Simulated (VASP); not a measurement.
# O2 in VASP: single point with LDA

Aim: the single point of O2 with LDA.

Program: VASP 6.6.1. These are calculated values, not measurements. Logs are shortened: lines on timing, memory, paths and dates and some standing lists are left out, and cuts for length are marked.

**1. The cell of the first run**

The cell holds a molecule in a box, 2 atoms: a = 9.000 Å, b = 9.500 Å, c = 10.000 Å, α = 90.00°, β = 90.00°, γ = 90.00°.

**2. Single point, LDA, collinear spin, ferromagnetic start**

File INCAR:

```
PREC     = Accurate       # precision mode
ENCUT    = 520            # plane-wave cutoff, eV
EDIFF    = 1E-6           # SCF threshold, eV
ISMEAR   = -1             # smearing method
SIGMA    = 0.02           # smearing width, eV
LREAL    = F              # projectors in reciprocal space
LASPH    = T              # aspherical terms in the spheres
NELM     = 200            # most SCF steps
ALGO     = Normal         # electronic algorithm
ISIF     = 2              # what is computed and relaxed
LWAVE    = F              # write WAVECAR
LCHARG   = T              # write CHGCAR
ISPIN    = 2              # spin polarisation
MAGMOM   = 1 1            # initial moments
LORBIT   = 11             # projections on sites
GGA      = CA             # functional
LELF     = T              # ELF
LVHAR    = T            
NBANDS   = 17             # bands
GGA_COMPAT= F            
NELMDL   = -8
```

File KPOINTS:

```
Automatic mesh
0
Gamma
  1 1 1
```

File POSCAR:

```
O
1.0
    9.0000000000      0.0000000000      0.0000000000
    0.0000000000      9.5000000000      0.0000000000
    0.0000000000      0.0000000000     10.0000000000
O
2
Direct
    0.5000000000      0.5000000000      0.4400127291
    0.5000000000      0.5000000000      0.5599872709
```

Potentials or basis: VASP PAW LDA potentials, release 64 (O).

Started as:

```bash
cat potpaw_LDA.64/O/POTCAR > POTCAR
mpirun -np 1 vasp_gam > vasp.out
```

OUTCAR:

```text
PREC = Accurate
   ENCUT = 520
   EDIFF = 1E-6
   ISMEAR = -1
   LREAL = F
   LASPH = T
   NELM = 200
   ISIF = 2
   ISPIN = 2
   LORBIT = 11
   GGA = CA
   NELMDL = -8

 ion  position               nearest neighbor table
   1  0.500  0.500  0.440-   2 1.20
   2  0.500  0.500  0.560-   1 1.20

  LATTYP: Found a simple orthorhombic cell.
 ALAT       =     9.0000000000
 B/A-ratio  =     1.0555555556
 C/A-ratio  =     1.1111111111

  Lattice vectors:

 A1 = (   9.0000000000,   0.0000000000,   0.0000000000)
 A2 = (   0.0000000000,   9.5000000000,   0.0000000000)
 A3 = (   0.0000000000,   0.0000000000,  10.0000000000)

Analysis of symmetry for initial positions (statically):
=====================================================================
 Subroutine PRICEL returns:
 Original cell was already a primitive cell.

 Routine SETGRP: Setting up the symmetry group for a
 simple orthorhombic supercell.

 Subroutine GETGRP returns: Found  8 space group operations
 (whereof  8 operations were pure point group operations)
 out of a pool of  8 trial point group operations.

The static configuration has the point symmetry D_2h.

Analysis of symmetry for dynamics (positions and initial velocities):
=====================================================================
 Subroutine PRICEL returns:
 Original cell was already a primitive cell.

 Routine SETGRP: Setting up the symmetry group for a
 simple orthorhombic supercell.

 Subroutine GETGRP returns: Found  8 space group operations
 (whereof  8 operations were pure point group operations)
 out of a pool of  8 trial point group operations.

The dynamic configuration has the point symmetry D_2h.

Analysis of structural, dynamic, and magnetic symmetry:
=====================================================================
 Subroutine PRICEL returns:
 Original cell was already a primitive cell.

 Routine SETGRP: Setting up the symmetry group for a
 simple orthorhombic supercell.

 Subroutine GETGRP returns: Found  8 space group operations
 (whereof  8 operations were pure point group operations)
 out of a pool of  8 trial point group operations.

The overall configuration has the point symmetry D_2h.

 Subroutine INISYM returns: Found  8 space group operations
 (whereof  8 operations are pure point group operations),
 and found     1 'primitive' translations

----------------------------------------------------------------------------------------

                                     Primitive cell

  volume of cell :     855.0000

  direct lattice vectors                    reciprocal lattice vectors
     9.000000000  0.000000000  0.000000000     0.111111111  0.000000000  0.000000000
     0.000000000  9.500000000  0.000000000     0.000000000  0.105263158  0.000000000
     0.000000000  0.000000000 10.000000000     0.000000000  0.000000000  0.100000000

  length of vectors
     9.000000000  9.500000000 10.000000000     0.111111111  0.105263158  0.100000000

  position of ions in fractional coordinates (direct lattice)
     0.500000000  0.500000000  0.440012729
     0.500000000  0.500000000  0.559987271

  ion indices of the primitive-cell ions
   primitive index   ion index
                 1           1
                 2           2

----------------------------------------------------------------------------------------

 KPOINTS: Automatic mesh

Automatic generation of k-mesh.
 Grid dimensions read from file:
 generate k-points for:    1    1    1

 Generating k-lattice:

  Cartesian coordinates                     Fractional coordinates (reciprocal lattice)
     0.111111111  0.000000000  0.000000000     1.000000000  0.000000000  0.000000000
     0.000000000  0.105263158  0.000000000     0.000000000  1.000000000  0.000000000
     0.000000000  0.000000000  0.100000000     0.000000000  0.000000000  1.000000000

  Length of vectors
     0.111111111  0.105263158  0.100000000

  Shift w.r.t. Gamma in fractional coordinates (k-lattice)
     0.000000000  0.000000000  0.000000000

 Subroutine IBZKPT returns following result:
 ===========================================

 Found      1 irreducible k-points:

 Following reciprocal coordinates:
            Coordinates               Weight
  0.000000  0.000000  0.000000      1.000000
   k-points           NKPTS =      1   k-points in BZ     NKDIM =      1   number of bands    NBANDS=     17
   number of dos      NEDOS =    301   number of ions     NIONS =      2
   total plane-waves  NPLWV = 403200
   dimension x,y,z NGX =    70 NGY =   72 NGZ =   80
   dimension x,y,z NGXF=   140 NGYF=  144 NGZF=  160
   ions per type =               2
   NGX,Y,Z   is equivalent  to a cutoff of  12.93, 12.60, 13.30 a.u.
   NGXF,Y,Z  is equivalent  to a cutoff of  25.86, 25.20, 26.60 a.u.
 SYSTEM =  unknown system
   PREC   = accura    normal or accurate (medium, high low for compatibility)
   ISTART =      0    job   : 0-new  1-cont  2-samecut
   ICHARG =      2    charge: 1-file 2-atom 10-const
   ISPIN  =      2    spin polarized calculation?
   LNONCOLLINEAR =      F non collinear calculations
   LSORBIT =      F    spin-orbit coupling
   LASPH  =      T    aspherical Exc in radial PAW
   ENCUT  =  520.0 eV  38.22 Ry    6.18 a.u.  16.73 17.66 18.59*2*pi/ulx,y,z
   NELM   =    200;   NELMIN=  2; NELMDL= -8     # of ELM steps
   EDIFF  = 0.1E-05   stopping-criterion for ELM
   LREAL  =      F    real-space projection
   EDIFFG = 0.1E-04   stopping-criterion for IOM
   NSW    =      0    number of steps for IOM
   IBRION =     -1    ionic relax: 0-MD 1-quasi-New 2-CG
   NFREE  =      0    steps in history (QN), initial steepest desc. (CG)
   ISIF   =      2    stress and relaxation
   ISYM   =      2    0-nonsym 1-usesym 2-fastsym
   POTIM  = 0.5000    time-step for ionic-motion
   TEBEG  =    0.0;   TEEND  =   0.0 temperature during run
   PSTRESS=    0.0 pullay stress
   NELECT =      12.0000    total number of electrons
   NUPDOWN=      -1.0000    fix difference up-down
   EMIN   =  10.00;   EMAX   =-10.00  energy-range for DOS
   EFERMI =   0.00;   METHOD = LEGACY
   ISMEAR =    -1;   SIGMA  =   0.02  broadening in eV -4-tet -1-fermi 0-gaus
   EFERMI_NEDOS =   21; number of points for ismear=-14 and -15
   IALGO  =     38    algorithm
   IMIX   =      4    mixing-type and parameters
     AMIX     =   0.40;   BMIX     =  1.00
     AMIX_MAG =   1.60;   BMIX_MAG =  1.00
  volume/ion in A,a.u.               =     427.50      2884.91
  Fermi-wavevector in a.u.,A,eV,Ry     =   0.394893  0.746240  2.121703  0.155941
  Thomas-Fermi vector in A             =   1.339966
   LORBIT       =     11    0 simple, 1 ext, 2 COOP (PROOUT), +10 PAW based schemes
   GGA     = CA    functional components
   LHFCALC =     F    Hartree Fock is set to
   AEXX    =    0.0000 exact exchange contribution
   IVDW    =     0    specifies the selected vdW correction
   LEPSILON=     F    determine dielectric tensor
   LRPA    =     F    only Hartree local field effects (RPA)
 spin polarized calculation
  energy-cutoff  :      520.00
  volume of cell :      855.00
 maximum number of plane-waves:     11510
 NGX is ok and might be reduce to    70

 number of electron      12.0000002 magnetization       2.0000000

 Free energy of the ion-electron system (eV)
  ---------------------------------------------------
  ext. energy  EPLUGINS =         0.00000000
  ---------------------------------------------------
  free energy    TOTEN  =       -10.45756944 eV

  energy without entropy =      -10.45756944  energy(sigma->0) =      -10.45756944

 E-fermi :  -6.0928     XC(G=0):  -0.6128

 val. band max:       -6.6771588909   @ k =   0.0000   0.0000   0.0000
 cond. band min:      -4.7120828958   @ k =   0.0000   0.0000   0.0000
 fundamental gap:      1.9650759951
 Fermi energy:        -6.0927841959

 spin component 1

 k-point     1 :       0.0000    0.0000    0.0000
  band No.  band energies     occupation
      1     -33.1521      1.00000
      2     -20.0282      1.00000
      3     -13.6471      1.00000
      4     -13.6470      1.00000
      5     -13.6303      1.00000
      6      -6.6772      1.00000
      7      -6.6772      1.00000
      8      -0.2247      0.00000
      9       1.0268      0.00000
     10       1.2899      0.00000
     11       1.3411      0.00000
     12       1.5030      0.00000
     13       1.5855      0.00000
     14       1.7651      0.00000
     15       2.5271      0.00000
     16       2.8964      0.00000
     17       2.9095      0.00000
 Fermi energy:        -6.0927841959

 spin component 2

 k-point     1 :       0.0000    0.0000    0.0000
  band No.  band energies     occupation
      1     -31.9348      1.00000
      2     -18.4084      1.00000
      3     -12.5342      1.00000
      4     -12.0015      1.00000
      5     -12.0015      1.00000
      6      -4.7121      0.00000
      7      -4.7120      0.00000
      8      -0.1786      0.00000
      9       1.1400      0.00000
     10       1.3246      0.00000
     11       1.3941      0.00000
     12       1.5616      0.00000
     13       1.6044      0.00000
     14       1.7897      0.00000
     15       2.7134      0.00000
     16       2.9484      0.00000
     17       2.9536      0.00000

------------------------ aborting loop because EDIFF is reached ----------------------------------------

  FORCE on cell =-STRESS in cart. coord.  units (eV):
  Direction    XX          YY          ZZ          XY          YZ          ZX
  --------------------------------------------------------------------------------------
  -------------------------------------------------------------------------------------
  Total       -0.0684632     -0.0683710      2.0678527     -0.0000000      0.0000000      0.0000000
  in kB       -0.1282927     -0.1281199      3.8749318     -0.0000000      0.0000000      0.0000000
  external PRESSURE =       1.2061731 kB  Pullay stress =       0.0000000 kB

 VOLUME and BASIS-vectors are now :
 -----------------------------------------------------------------------------
  energy-cutoff  :      520.00
  volume of cell :      855.00
      direct lattice vectors                 reciprocal lattice vectors
     9.000000000  0.000000000  0.000000000     0.111111111  0.000000000  0.000000000
     0.000000000  9.500000000  0.000000000     0.000000000  0.105263158  0.000000000
     0.000000000  0.000000000 10.000000000     0.000000000  0.000000000  0.100000000

 POSITION                                       TOTAL-FORCE (eV/Angst)
 -----------------------------------------------------------------------------------
      4.50000      4.75000      4.40013         0.000000      0.000000     -1.792033
      4.50000      4.75000      5.59987         0.000000      0.000000      1.792033
 -----------------------------------------------------------------------------------
    total drift:                                0.000000      0.000000      0.000000

  FREE ENERGIE OF THE ION-ELECTRON SYSTEM (eV)
  ---------------------------------------------------
  free  energy   TOTEN  =       -10.4575694375 eV

  energy  without entropy=      -10.4575694375  energy(sigma->0) =      -10.45756944

 total charge

# of ion       s       p       d       tot
------------------------------------------
    1        1.602   3.322   0.000   4.924
    2        1.602   3.322   0.000   4.924
--------------------------------------------------
tot          3.205   6.643   0.000   9.848

 magnetization (x)

# of ion       s       p       d       tot
------------------------------------------
    1        0.008   0.795   0.000   0.803
    2        0.008   0.795   0.000   0.803
--------------------------------------------------
tot          0.016   1.590   0.000   1.606
```

Wall time 1.8 min (1 thread of Intel Xeon 8481C, shared host); peak memory 0.64 GiB.

What came out:

| Item | Value |
| --- | --- |
| Free energy | -10.4576 eV |
| Largest force | 1.792 eV/Å |
| Gap between the frontier levels | 1.97 eV |
| Net moment | 2.00 μB per cell |
| Site moments | O +0.80 μB |
| Valence electrons inside the program's atomic spheres | O 4.92 |

Forces on the atoms (eV/Å):
```
O    0.000  0.000 -1.792
O    0.000  0.000  1.792
```

Levels at points of the mesh, in eV from the valence-band top:
Spin up:
```tsv
k point	band 5	band 6	band 7	band 8	band 9	band 10
(0.00, 0.00, 0.00)	-6.95	0.00	0.00	6.45	7.70	7.97
```
Spin down:
```csv
k point,band 1,band 2,band 3,band 4,band 5,band 6,band 7,band 8,band 9,band 10
"(0.00, 0.00, 0.00)",-25.26,-11.73,-5.86,-5.32,-5.32,1.97,1.97,6.50,7.82,8.00
```

Caveat: the standard files for N, O and F lose accuracy on very short bonds.
